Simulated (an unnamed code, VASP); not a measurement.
One calculation of TiH5, two programs

```
Ti H
1.0
     2.79020    0.00000    0.00000
    -1.39510    2.41638    0.00000
     0.00000    0.00000    7.61657
Ti H
1 5
Direct
  0.00000 0.00000 0.00000
  0.66667 0.33333 0.14894
  0.00000 0.00000 0.44804
  0.66667 0.33333 0.50000
  0.00000 0.00000 0.55196
  0.66667 0.33333 0.85106
```

Change from the starting cell: species swapped into the Li5Mg type (P-6m2, No. 187).

Alike in both runs: functional PBE; k mesh 6 × 6 × 2; occupations gaussian, width 0.1 eV; no spin polarisation.

The unnamed code relaxed the structure, and its values are those at the end. VASP's run is a single point on that final structure, the one shown.

|  | VASP | unnamed code |
| --- | --- | --- |
| version | VASP 6.6.1 | unnamed code |
| potentials or method | VASP PAW PBE potentials, release 64 (Ti_sv, H) | scalar-relativistic, plane waves, PAW |
| plane-wave cutoff (eV) | 520 | 420 |
| valence electrons in the cell | 17 | 17 |

|  | VASP | unnamed code | unnamed code less VASP |
| --- | --- | --- | --- |
| gap on the k mesh at the Fermi level (eV) | none | none | - |
| pressure (GPa) | -0.2 | 0.1 | +0.22 |

A gap of «none» marks a metal or a gap that the smearing closes. The functional is the same, so the differences come from potentials, cutoffs and numerics.

The k mesh is coarse, so the values compare programs but aren't converged.

Time and hardware:

|  | unnamed code | VASP |
| --- | --- | --- |
| wall time | 28 s | not given |
| run on | 1 thread | 1 core |
| processor | Intel Xeon Platinum 8488C (Sapphire Rapids) | Intel Xeon Platinum 8488C (Sapphire Rapids) |
| launch command | `dft run input.yaml --threads 1 --pin off --max-ram 2560MiB --backend cpu --events-out ev --progress --plain --runs-dir out` | `mpirun -np 1 vasp_std > vasp.out` |

Each time is that of a single run on a host shared with other jobs, which can slow it. The unnamed code's time covers its whole relaxation, of 18 steps. The unnamed code was a development build.
